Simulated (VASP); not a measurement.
Crystal: SnS2.

```
Sn S
1.0
     3.66076    0.00000    0.00000
    -1.83038    3.17031    0.00000
     0.00000    0.00000    5.96180
Sn S
1 2
Direct
  0.00000 0.00000 0.00000
  0.33333 0.66667 0.24559
  0.66667 0.33333 0.75441
```

Base run:

* Program: VASP 6.6.1
* Functional: PBE
* Potentials or basis: VASP PAW PBE potentials, release 64 (Sn_d, S)
* Cutoff: 500 eV
* k mesh: 5 × 5 × 5
* Occupations: gaussian, width 0.01 eV
* Spin: no spin polarisation

Its results: band gap on the k mesh 1.57 eV (least direct gap 1.96 eV); pressure 3.1 GPa; largest force 0.200 eV/Å.

Task: The run is repeated on the same cell with these changes: k mesh from 5 × 5 × 5 to 3 × 3 × 3. What comes out?

Result: Band gap on the k mesh 1.76 eV (least direct gap 1.96 eV); pressure 4.1 GPa; largest force 0.092 eV/Å.

Caveats: some runs use coarse meshes; spin-orbit coupling is left out, which moves the levels of the heavy elements; this functional lacks dispersion, which binds layers or chains, so the pressure and a relaxed spacing across them are unreliable; the cell stands under pressure (at least some runs).

A k mesh can miss the band edges.

Time and hardware: of two timed runs behind this (PBE single point; inputs of 3 atoms), the shorter took 12 s of wall time and the longer 26 s, on one MPI rank of Intel Xeon Platinum 8259CL (Skylake/Cascade Lake). Launch command: `mpirun -np 1 vasp_std > vasp.out`. The hosts were shared, so the times are rough.
